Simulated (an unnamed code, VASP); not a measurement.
**One calculation of MoBr5, two programs**

```
Mo Br
1.0
     7.98395    0.00000    0.00000
    -3.99198    6.91430    0.00000
     0.00000    0.00000    8.80960
Mo Br
2 10
Cartesian
  0.0000 4.6095 2.2024
  3.9920 2.3048 6.6072
  2.0734 5.8066 2.2024
  0.0000 2.2154 2.2024
  -2.0734 5.8066 2.2024
  0.0000 4.6095 8.5338
  0.0000 4.6095 4.6806
  3.9920 4.6989 6.6072
  1.9186 1.1077 6.6072
  6.0653 1.1077 6.6072
  3.9920 2.3048 4.1290
  3.9920 2.3048 0.2758
```

Alike in both runs: functional PBE; k mesh 2 × 2 × 2; occupations gaussian, width 0.15 eV; collinear spin.

The unnamed code relaxed the structure, and its values are those at the end. VASP's run is a single point on that final structure, the one shown.

|  | VASP | unnamed code |
| --- | --- | --- |
| version | VASP 6.6.1 | unnamed code |
| potentials or method | VASP PAW PBE potentials, release 64 (Mo_sv, Br) | scalar-relativistic, plane waves, PAW |
| plane-wave cutoff (eV) | 500 | 420 |
| valence electrons in the cell | 98 | 98 |

|  | VASP | unnamed code | unnamed code less VASP |
| --- | --- | --- | --- |
| gap on the k mesh at the Fermi level (eV) | none | none | - |
| pressure (GPa) | 0.2 | 0.2 | -0.02 |
| rms of the force components (eV/Å) | 0.017 | 0.021 | +0.0042 |
| net moment per atom (μB) | 0.17 | 0.17 | 0.000 |
| size of the moment on the site where the two differ most (μB) | 0.84 | 0.68 | -0.160 |

Site moments also hang on the region over which each program counts them. A gap of «none» marks a metal or a gap that the smearing closes. The functional is the same, so the differences come from potentials, cutoffs and numerics.

The k mesh is coarse, so the values compare programs but aren't converged.

Time and hardware:

|  | unnamed code | VASP |
| --- | --- | --- |
| wall time | 38 s | not given |
| run on | 1 thread | 1 core |
| processor | Intel Xeon 6975P-C (Granite Rapids) | AMD EPYC 7R43 (Zen 3) |
| launch command | `dft run input.yaml --threads 1 --pin off --max-ram 2560MiB --backend cpu --events-out ev --progress --plain --runs-dir out` | `mpirun -np 1 vasp_std > vasp.out` |

Each run was timed once on a host shared with other jobs, which can slow it. The unnamed code's time covers its whole relaxation, of 4 steps. The unnamed code was a development build.
